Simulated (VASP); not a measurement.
Ba8Ti8O23 (a cell with a defect): single point with PBE+D3(BJ)

Ba8Ti8O23 (a cell with a defect):

```xyz
39
Lattice="7.9800 0.0000 0.0000 0.0000 5.6690 5.6820 0.0000 -5.6690 5.6820" Properties=species:S:1:pos:R:3 pbc="T T T"
Ba    0.0381   -0.0122   -0.0456
Ba    0.0567   -2.8688    2.8302
Ba    0.0402    2.8685    2.8749
Ba    0.0564    0.0156    5.7089
Ba    3.9229   -0.0104   -0.0407
Ba    3.9135   -2.8689    2.8343
Ba    3.9349    2.8635    2.8773
Ba    3.9220    0.0093    5.7265
Ti    2.0317   -0.0083    2.9215
Ti    1.9369   -2.8203    5.7466
Ti    1.9364    2.8392    5.7415
Ti    1.9319    0.0051    8.6038
Ti    6.0233    0.0767    2.6699
Ti    5.9589   -2.8874    5.8567
Ti    5.9507    2.8337    5.8698
Ti    5.9224    0.0158    8.6340
O    -0.0241   -0.0479    2.7119
O     1.9917   -1.3960    4.1590
O     1.9945    1.4036    4.1438
O    -0.0438   -2.7791    5.5576
O     1.9886   -4.2044    6.9610
O     2.0078   -1.4629    7.0233
O    -0.0202    2.8132    5.5906
O     2.0090    1.4557    7.0183
O     1.9910    4.2129    6.9629
O     0.0564    0.0008    8.4652
O     2.0119   -1.3996    9.8616
O     2.0104    1.4010    9.8588
O     3.9646   -0.0450    2.7099
O     5.9674    0.6807    4.3269
O     4.0971   -2.7703    5.5517
O     5.9784   -4.1760    7.1606
O     6.0121   -1.4227    6.9599
O     4.0761    2.8080    5.5904
O     6.0110    1.4425    7.0572
O     5.9741    4.1545    7.1935
O     4.0400    0.0013    8.4699
O     6.0090   -1.4110    9.8639
O     6.0081    1.4478    9.8843
```

* Program: VASP 6.6.1
* Task: single point
* Functional: PBE
* Dispersion: D3(BJ)
* Potentials or basis: VASP PAW PBE potentials, release 64 (Ba_sv, Ti_sv, O)
* Cutoff: 520 eV
* k mesh: 2 × 2 × 2
* Occupations: gaussian, width 0.02 eV
* Spin: no spin polarisation
* Dipole correction: no
* Charge: 2
* Further INCAR settings: LREAL = Auto; ALGO = Normal; EDIFF = 1e-06; NBANDS = 182; NELECT = 312.0

| Quantity | Value |
| --- | --- |
| Largest force | 0.818 eV/Å |
| Dispersion energy per atom | -0.265 eV |

Forces on the atoms (eV/Å):
```
Ba  -0.057 -0.003  0.041
Ba  -0.034 -0.004 -0.048
Ba  -0.069 -0.051 -0.072
Ba  -0.008 -0.041  0.015
Ba   0.064 -0.020  0.048
Ba   0.038  0.000 -0.067
Ba   0.075 -0.060 -0.059
Ba   0.016 -0.029  0.000
Ti   0.069 -0.030 -0.146
Ti  -0.013  0.015 -0.051
Ti   0.034 -0.032 -0.042
Ti   0.034 -0.023 -0.152
Ti   0.008  0.059  0.019
Ti   0.030 -0.086 -0.034
Ti  -0.018  0.052 -0.001
Ti   0.057  0.007 -0.111
O   -0.058 -0.083  0.064
O   -0.009 -0.011  0.043
O   -0.013 -0.008  0.053
O    0.012 -0.022  0.000
O   -0.003 -0.076  0.111
O    0.009 -0.004  0.078
O    0.027 -0.001  0.021
O    0.007 -0.055  0.056
O   -0.005  0.035  0.110
O   -0.099 -0.026  0.005
O    0.003 -0.028  0.062
O    0.006 -0.018  0.065
O    0.018 -0.074  0.072
O   -0.010  0.818 -0.015
O   -0.034 -0.020 -0.015
O   -0.001 -0.086 -0.097
O    0.003  0.056 -0.013
O   -0.061 -0.001  0.019
O    0.005 -0.092  0.076
O    0.002 -0.026 -0.122
O   -0.026 -0.024  0.011
O   -0.003 -0.083  0.039
O    0.000  0.075  0.036
```

Levels at points of the mesh, in eV from the Fermi level:
| k point | band 154 | band 155 | band 156 | band 157 | band 158 | band 159 |
| --- | --- | --- | --- | --- | --- | --- |
| (0.00, 0.00, 0.00) | -0.22 | -0.17 | -0.14 | 2.06 | 2.29 | 2.32 |
| (0.50, 0.00, 0.00) | -0.51 | -0.44 | -0.26 | 2.36 | 2.37 | 2.53 |
| (0.00, 0.50, 0.00) | -0.55 | -0.40 | -0.17 | 2.15 | 2.29 | 2.58 |
| (0.00, 0.00, 0.50) | -0.58 | -0.19 | -0.15 | 2.23 | 2.37 | 2.53 |
| (0.50, 0.50, 0.00) | -0.58 | -0.57 | -0.43 | 2.49 | 2.55 | 2.73 |
| (0.50, 0.00, 0.50) | -0.58 | -0.55 | -0.41 | 2.53 | 2.63 | 2.79 |
| (0.00, 0.50, 0.50) | -0.62 | -0.57 | -0.40 | 2.45 | 2.62 | 2.81 |
| (0.50, 0.50, 0.50) | -0.64 | -0.62 | -0.49 | 2.56 | 2.64 | 2.88 |

It took 110 s on 1 × NVIDIA H100 80GB with 1 thread of Intel Xeon 8481C, with other jobs on the host, peak memory 1.6 GiB.

Caveat: the cell carries a net charge on a neutralising background, which shifts energy and pressure; the cell is charged against a uniform background, so pressure and absolute levels hang on convention; spin-orbit coupling is left out, which moves the levels of the heavy elements.
